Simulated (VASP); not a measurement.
# SiF (Cmmm) in VASP: notebook

Runs on SiF. Level: PBE. Tasks: single point.

Program: VASP 6.6.1. These are calculated values, not measurements. Logs are shortened: lines on timing, memory, paths and dates and some standing lists are left out, and cuts for length are marked.

## Step 1: The cell of the first run

Symmetry: Cmmm, No. 65, orthorhombic system. Conventional cell: a = 2.624 Å, b = 4.896 Å, c = 3.863 Å, α = 90.00°, β = 90.00°, γ = 90.00°. Si (site symmetry mmm) has 8 F at 2.34 to 3.12 Å and 6 Si at 2.62 to 2.78 Å within 3.2 Å. Within 3.2 Å of F (site symmetry mmm) lie 8 Si at 2.34 to 3.12 Å and 6 F at 2.62 to 2.78 Å.

The cell was built from a structure type or drawn by symmetry, and may not be a known phase.

## Step 2: Single point, PBE

INCAR

```
SYSTEM = SiF
PREC     = Accurate       ! precision mode
ENCUT    = 600            ! plane-wave cutoff, eV
EDIFF    = 1E-6           ! SCF threshold, eV
ISMEAR   = 0              ! smearing method
SIGMA    = 0.2            ! smearing width, eV
LREAL    = .False.        ! projectors in reciprocal space
LASPH    = .True.         ! aspherical terms in the spheres
NELM     = 120            ! most SCF steps
ALGO     = Normal         ! electronic algorithm
ISIF     = 2              ! what is computed and relaxed
LWAVE    = .False.        ! write WAVECAR
LCHARG   = .True.         ! write CHGCAR
GGA      = PE             ! functional
LELF     = .True.         ! ELF
LVHAR    = .True.       
NBANDS   = 12             ! bands
GGA_COMPAT= .False.
```

KPOINTS

```
Automatic mesh
0
Gamma
  8 8 5
  0 0 0
```

POSCAR

```
SiF
1.0
    1.3120053696     -2.4481722068      0.0000000000
    1.3120053696      2.4481722068      0.0000000000
    0.0000000000      0.0000000000      3.8633673219
Si F
1 1
Direct
    0.0000000000      0.0000000000      0.0000000000
    0.5000000000      0.5000000000      0.5000000000
```

Potentials or basis: VASP PAW PBE potentials, release 64 (Si, F).

On the command line:

```console
cat potpaw_PBE.64/Si/POTCAR potpaw_PBE.64/F/POTCAR > POTCAR
mpirun -np 1 vasp_std > vasp.out
```

OUTCAR:

```text
SYSTEM = SiF
   PREC = Accurate
   ENCUT = 600
   EDIFF = 1E-6
   ISMEAR = 0
   LREAL = .False.
   LASPH = .True.
   NELM = 120
   ISIF = 2
   GGA = PE

 ion  position               nearest neighbor table
   1  0.000  0.000  0.000-   2 2.34   2 2.34   2 2.34   2 2.34
   2  0.500  0.500  0.500-   1 2.34   1 2.34   1 2.34   1 2.34

  LATTYP: Found a base centered orthorhombic cell.
 ALAT       =     2.6240107392
 B/A-ratio  =     1.8659772769
 C/A-ratio  =     1.4723138378

  Lattice vectors:

 A1 = (   1.3120053696,  -2.4481722068,   0.0000000000)
 A2 = (   1.3120053696,   2.4481722068,   0.0000000000)
 A3 = (   0.0000000000,   0.0000000000,   3.8633673219)

Analysis of symmetry for initial positions (statically):
=====================================================================
 Subroutine PRICEL returns:
 Original cell was already a primitive cell.

 Routine SETGRP: Setting up the symmetry group for a
 base centered orthorhombic supercell.

 Subroutine GETGRP returns: Found  8 space group operations
 (whereof  8 operations were pure point group operations)
 out of a pool of  8 trial point group operations.

The static configuration has the point symmetry D_2h.

Analysis of symmetry for dynamics (positions and initial velocities):
=====================================================================
 Subroutine PRICEL returns:
 Original cell was already a primitive cell.

 Routine SETGRP: Setting up the symmetry group for a
 base centered orthorhombic supercell.

 Subroutine GETGRP returns: Found  8 space group operations
 (whereof  8 operations were pure point group operations)
 out of a pool of  8 trial point group operations.

The dynamic configuration has the point symmetry D_2h.

 Subroutine INISYM returns: Found  8 space group operations
 (whereof  8 operations are pure point group operations),
 and found     1 'primitive' translations

----------------------------------------------------------------------------------------

                                     Primitive cell

  volume of cell :      24.8184

  direct lattice vectors                    reciprocal lattice vectors
     1.312005370 -2.448172207  0.000000000     0.381096001 -0.204233999  0.000000000
     1.312005370  2.448172207  0.000000000     0.381096001  0.204233999  0.000000000
     0.000000000  0.000000000  3.863367322     0.000000000  0.000000000  0.258841554

[... 85 lines left out ...]
   EDIFFG = 0.1E-04   stopping-criterion for IOM
   NSW    =      0    number of steps for IOM
   IBRION =     -1    ionic relax: 0-MD 1-quasi-New 2-CG
   NFREE  =      0    steps in history (QN), initial steepest desc. (CG)
   ISIF   =      2    stress and relaxation
   ISYM   =      2    0-nonsym 1-usesym 2-fastsym
   POTIM  = 0.5000    time-step for ionic-motion
   TEBEG  =    0.0;   TEEND  =   0.0 temperature during run
   PSTRESS=    0.0 pullay stress
   NELECT =      11.0000    total number of electrons
   NUPDOWN=      -1.0000    fix difference up-down
   EMIN   =  10.00;   EMAX   =-10.00  energy-range for DOS
   EFERMI =   0.00;   METHOD = LEGACY
   ISMEAR =     0;   SIGMA  =   0.20  broadening in eV -4-tet -1-fermi 0-gaus
   EFERMI_NEDOS =   21; number of points for ismear=-14 and -15
   IALGO  =     38    algorithm
   IMIX   =      4    mixing-type and parameters
     AMIX     =   0.40;   BMIX     =  1.00
     AMIX_MAG =   1.60;   BMIX_MAG =  1.00
  volume/ion in A,a.u.               =      12.41        83.74
  Fermi-wavevector in a.u.,A,eV,Ry     =   1.248191  2.358740 21.197630  1.557982
  Thomas-Fermi vector in A             =   2.382289
   LORBIT       =      0    0 simple, 1 ext, 2 COOP (PROOUT), +10 PAW based schemes
   GGA     = PE    functional components
   LHFCALC =     F    Hartree Fock is set to
   AEXX    =    0.0000 exact exchange contribution
   IVDW    =     0    specifies the selected vdW correction
   LEPSILON=     F    determine dielectric tensor
   LRPA    =     F    only Hartree local field effects (RPA)
 non-spin polarized calculation
 Gauss-broadening in eV      SIGMA  =   0.20
  energy-cutoff  :      600.00
  volume of cell :       24.82
 maximum number of plane-waves:       849
 NGX is ok and might be reduce to    24
   NGX = 11   NGY = 11   NGZ = 15

 number of electron      10.9999996 magnetization

 Free energy of the ion-electron system (eV)
  ---------------------------------------------------
  ext. energy  EPLUGINS =         0.00000000
  ---------------------------------------------------
  free energy    TOTEN  =        -8.94777243 eV

  energy without entropy =       -8.93535923  energy(sigma->0) =       -8.94156583

 E-fermi :   6.5391     XC(G=0): -10.6557

 val. band max:        6.5354485327   @ k =   0.5000   0.2500   0.0000
 cond. band min:       6.5391888283   @ k =   0.0000   0.0000   0.4000
 fundamental gap:      0.0037402956
 Fermi energy:         6.5390908207

 k-point     1 :       0.0000    0.0000    0.0000
  band No.  band energies     occupation
      1     -17.8580      2.00000
      2      -3.9479      2.00000
      3      -1.1558      2.00000
      4       2.4799      2.00000
      5       2.6747      2.00000
      6      10.1730      0.00000
      7      14.0808      0.00000
      8      15.9347      0.00000
      9      18.0174      0.00000
     10      18.0908      0.00000
     11      20.2428      0.00000
     12      23.3120      0.00000
[... 331 lines left out ...]
 k-point    24 :       0.2500    0.0000    0.2000
  band No.  band energies     occupation
      1     -17.4721      2.00000
      2      -3.4654      2.00000
      3       0.0951      2.00000
      4       1.8908      2.00000
      5       2.3960      2.00000
      6       9.0693      0.00000
      7      10.3747      0.00000
      8      13.0032      0.00000
      9      16.1853      0.00000
     10      18.9807      0.00000
     11      19.9428      0.00000
     12      22.8573      0.00000

 [... further k-points ...]
[... 5 lines left out ...]
  --------------------------------------------------------------------------------------
  -------------------------------------------------------------------------------------
  Total       -0.0490619      0.0262571     -0.0301748      0.0000000      0.0000000      0.0000000
  in kB       -3.1672417      1.6950517     -1.9479665      0.0000000      0.0000000      0.0000000
  external PRESSURE =      -1.1400522 kB  Pullay stress =       0.0000000 kB

 VOLUME and BASIS-vectors are now :
 -----------------------------------------------------------------------------
  energy-cutoff  :      600.00
  volume of cell :       24.82
      direct lattice vectors                 reciprocal lattice vectors
     1.312005370 -2.448172207  0.000000000     0.381096001 -0.204233999  0.000000000
     1.312005370  2.448172207  0.000000000     0.381096001  0.204233999  0.000000000
     0.000000000  0.000000000  3.863367322     0.000000000  0.000000000  0.258841554

 POSITION                                       TOTAL-FORCE (eV/Angst)
 -----------------------------------------------------------------------------------
      0.00000      0.00000      0.00000        -0.000000      0.000000      0.000000
      1.31201      0.00000      1.93168         0.000000     -0.000000      0.000000
 -----------------------------------------------------------------------------------
    total drift:                                0.000000      0.000000     -0.000000

  FREE ENERGIE OF THE ION-ELECTRON SYSTEM (eV)
  ---------------------------------------------------
  free  energy   TOTEN  =        -8.9477724306 eV

  energy  without entropy=       -8.9353592276  energy(sigma->0) =       -8.94156583
```

OSZICAR:

```text
N       E                     dE             d eps       ncg     rms          rms(c)
DAV:   1     0.333000724783E+02    0.33300E+02   -0.61139E+03  1560   0.866E+02
DAV:   2    -0.824050678564E+01   -0.41541E+02   -0.39858E+02  1824   0.179E+02
DAV:   3    -0.952636640144E+01   -0.12859E+01   -0.12821E+01  1860   0.281E+01
DAV:   4    -0.953140422351E+01   -0.50378E-02   -0.50374E-02  1728   0.210E+00
DAV:   5    -0.953142846306E+01   -0.24240E-04   -0.24239E-04  1832   0.145E-01    0.514E+00
DAV:   6    -0.897884132487E+01    0.55259E+00   -0.35679E+00  1712   0.148E+01    0.227E+00
DAV:   7    -0.895365972104E+01    0.25182E-01   -0.16024E-01  1592   0.314E+00    0.108E+00
DAV:   8    -0.894759184510E+01    0.60679E-02   -0.24609E-02  1844   0.139E+00    0.130E-01
DAV:   9    -0.894769214031E+01   -0.10030E-03   -0.13212E-03  1864   0.274E-01    0.681E-02
DAV:  10    -0.894777619018E+01   -0.84050E-04   -0.23658E-04  1624   0.112E-01    0.104E-02
DAV:  11    -0.894777263775E+01    0.35524E-05   -0.16854E-05  1812   0.291E-02    0.382E-03
DAV:  12    -0.894777243064E+01    0.20711E-06   -0.11644E-06  1720   0.925E-03
   1 F= -.89477724E+01 E0= -.89415658E+01  d E =-.124132E-01
```

stdout:

```text
POSCAR found type information on POSCAR SiF
 POSCAR found :  2 types and       2 ions
 scaLAPACK will be used
 LDA part: xc-table for (Slater+PW92), standard interpolation
 POSCAR, INCAR and KPOINTS ok, starting setup
 FFT: planning ... GRIDC
 FFT: planning ... GRID_SOFT
 FFT: planning ... GRID
 WAVECAR not read
 entering main loop
```

Wall time 6.2 s (1 thread of Intel Xeon 6975P-C (Granite Rapids), shared host); peak memory 0.15 GiB.

Results:

* Free energy: -8.9478 eV
* Pressure: -0.1 GPa
* Band gap on the k mesh: zero (an odd number of electrons rules out a gap without spin polarisation)

Stress tensor (GPa, compression positive):
```
-0.32  0.00  0.00
 0.00  0.17  0.00
 0.00  0.00 -0.19
```

Levels at points of the mesh, in eV from the Fermi level:
```tsv
k point	band 1	band 2	band 3	band 4	band 5	band 6	band 7	band 8	band 9	band 10
(0.00, 0.00, 0.00)	-24.40	-10.49	-7.69	-4.06	-3.86	3.63	7.54	9.40	11.48	11.55
(0.50, 0.00, 0.00)	-23.64	-8.34	-6.00	-4.47	-4.10	-2.28	3.04	4.92	8.69	10.42
(0.50, 0.50, 0.00)	-23.85	-7.58	-6.51	-5.18	-4.45	-2.80	6.04	6.36	7.76	8.01
```

Caveat: an odd number of electrons without spin polarisation forces a metal; a magnetic or distorted state may lie lower.

(Part 1 of 2 ends here.)
